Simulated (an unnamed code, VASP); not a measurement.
# RbAgBr2 in VASP and in the unnamed code

```
Rb Ag Br
1.0
     2.27251    1.31203    7.44900
    -2.27251    1.31203    7.44900
     0.00000   -2.62407    7.44900
Rb Ag Br
1 1 2
Direct
  0.00000 0.00000 0.00000
  0.50000 0.50000 0.50000
  0.23340 0.23340 0.23340
  0.76660 0.76660 0.76660
```

Alike in both runs: task single point; functional PBE; k mesh 6 × 6 × 6; no spin polarisation.

|  | VASP | unnamed code |
| --- | --- | --- |
| version | VASP 6.6.1 | unnamed code |
| potentials or method | VASP PAW PBE potentials, release 64 (Rb_sv, Ag, Br) | plane waves, PAW |
| plane-wave cutoff (eV) | 520 | 420 |
| occupations | gaussian, width 0.01 eV | fixed |
| valence electrons in the cell | 34 | 42 |

The unnamed code gave:

| Quantity | Value |
| --- | --- |
| gap on the k mesh at the Fermi level (eV) | 2.14 |
| pressure (GPa) | -0.6 |
| rms of the force components (eV/Å) | 0.006 |

**Question.** Which values does VASP return?

**Answer.** gap on the k mesh at the Fermi level (eV): 2.14; pressure (GPa): -0.6; rms of the force components (eV/Å): 0.008.

Atom by atom the forces differ by 0.002 eV/Å (rms over components). VASP's potentials hold 34 valence electrons a cell and the unnamed code's 42, so a difference there can come from the potentials and not from the codes.

Cost of the runs:

|  | VASP | unnamed code |
| --- | --- | --- |
| wall time | not given | 3.2 s |
| run on | 1 core | 2 threads |
| processor | virtual AMD Turin | Arm Neoverse V1 |
| launch command | `mpirun -np 1 vasp_std > vasp.out` | `dft run input.yaml --threads 2 --pin off --max-ram 2764MiB --backend cpu --events-out ev --progress --plain --runs-dir out` |

Each run was timed once on a shared host, so it is rough. A run may also have computed things that aren't shown. The unnamed code was a development build.
